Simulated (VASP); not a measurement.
Input of a VASP 6.6.1 run:

File INCAR:

```
  PREC = Accurate
  ENCUT = 600
  EDIFF = 1E-6
  ISMEAR = 1
  SIGMA = 0.1
  LREAL = False
  LASPH = True
  NELM = 120
  ALGO = Normal
  ISIF = 2
  LWAVE = False
  LCHARG = False
  GGA = PS
  NBANDS = 18
  GGA_COMPAT = False
```

File KPOINTS:

```
regular mesh
0
Gamma
  11 11 11
```

Contents of POSCAR:

```
TcN2
1.0
    0.0000000000      2.4954916962      2.3457621944
    2.4954916962      0.0000000000      2.3457621944
    2.4954916962      2.4954916962      0.0000000000
Tc N
1 2
Direct
    0.0000000000      0.0000000000      0.0000000000
    0.7500000000      0.7500000000      0.7500000000
    0.2500000000      0.2500000000      0.2500000000
```

Potentials or basis: VASP PAW PBE potentials, release 64 (Tc_pv, N).

Command:

```console
$ cat potpaw_PBE.64/Tc_pv/POTCAR potpaw_PBE.64/N/POTCAR > POTCAR
$ mpirun -np 1 vasp_std > vasp.out
```

Q: Estimate the pressure.

A: -15.6 GPa.

Q: Estimate the band gap on the k mesh.

A: Zero (an odd number of electrons rules out a gap without spin polarisation).

Stress tensor (GPa, compression positive):
```
-15.49   0.00   0.00
  0.00 -15.49   0.00
  0.00   0.00 -15.92
```

Caveat: the cell stands under tension; the PAW data sets were made with another functional, which shifts forces and pressure a little; an odd number of electrons without spin polarisation forces a metal; a magnetic or distorted state may lie lower.

Cost: the PBEsol single point behind this (3 atoms in its input) took 85 s of wall time on one MPI rank of Intel Xeon (Emerald Rapids). The host was shared with other jobs, which can slow a run.
